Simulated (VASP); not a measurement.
**Ge: single point with PBEsol**

**Measured values to compare with.**

From “Electronic and optical properties of SixGe1-x-ySny alloys lattice-matched to Ge”, 2021, arxiv:2109.02782, for a bulk crystal of Ge at 300 K: band gap 0.807 eV (direct).

Crystal: Ge.

```xyz
2
Lattice="0.0000 2.8378 2.8378 2.8378 0.0000 2.8378 2.8378 2.8378 0.0000" Properties=species:S:1:pos:R:3 pbc="T T T"
Ge    2.8378    2.8378    2.8378
Ge    4.2568    4.2568    4.2568
```

```
Program             : VASP 6.6.1
Task                : single point
Functional          : PBEsol
Potentials or basis : VASP PAW PBE potentials, release 64 (Ge_d)
Cutoff              : 500 eV
k mesh              : 12 × 12 × 12
Occupations         : gaussian, width 0.1 eV
Spin                : no spin polarisation
```

```json
{
  "Pressure": "-0.5 GPa",
  "Band gap on the k mesh": "zero (filled and empty bands touch)"
}
```

Levels at points of the mesh, in eV from the Fermi level:
| k point | band 10 | band 11 | band 12 | band 13 | band 14 | band 15 | band 16 | band 17 | band 18 | band 19 |
| --- | --- | --- | --- | --- | --- | --- | --- | --- | --- | --- |
| (0.00, 0.00, 0.00) | -24.50 | -12.73 | -0.10 | -0.01 | -0.01 | -0.01 | 2.52 | 2.52 | 2.52 | 6.19 |
| (0.50, 0.00, 0.00) | -24.48 | -10.66 | -7.59 | -1.40 | -1.40 | 0.09 | 3.70 | 3.70 | 6.95 | 10.36 |
| (0.50, 0.50, 0.00) | -24.46 | -8.87 | -8.87 | -3.06 | -3.06 | 0.67 | 0.67 | 9.40 | 9.40 | 11.41 |

Run time: 62 s on 1 thread of Intel Xeon 8481C, with other jobs on the host, peak memory 0.2 GiB.

A measured gap of Ge is 0.807 eV (direct; 300 K; “Electronic and optical properties of SixGe1-x-ySny alloys lattice-matched to Ge”, 2021, arxiv:2109.02782); the calculated 0.00 eV misses it by -0.81 eV. 3 values of this kind are on record (0.666 to 0.807 eV); this one was drawn at random among those near their median. Spin-orbit coupling on Ge is left out. The value is that of PBEsol on a finite k mesh, which can miss the band edges, without temperature or zero-point motion. Semilocal functionals fall short of measured gaps as a rule.

Caveat: semilocal functionals underestimate gaps, and a narrow one can read as zero; the PAW data sets were made with another functional, which shifts forces and pressure a little.
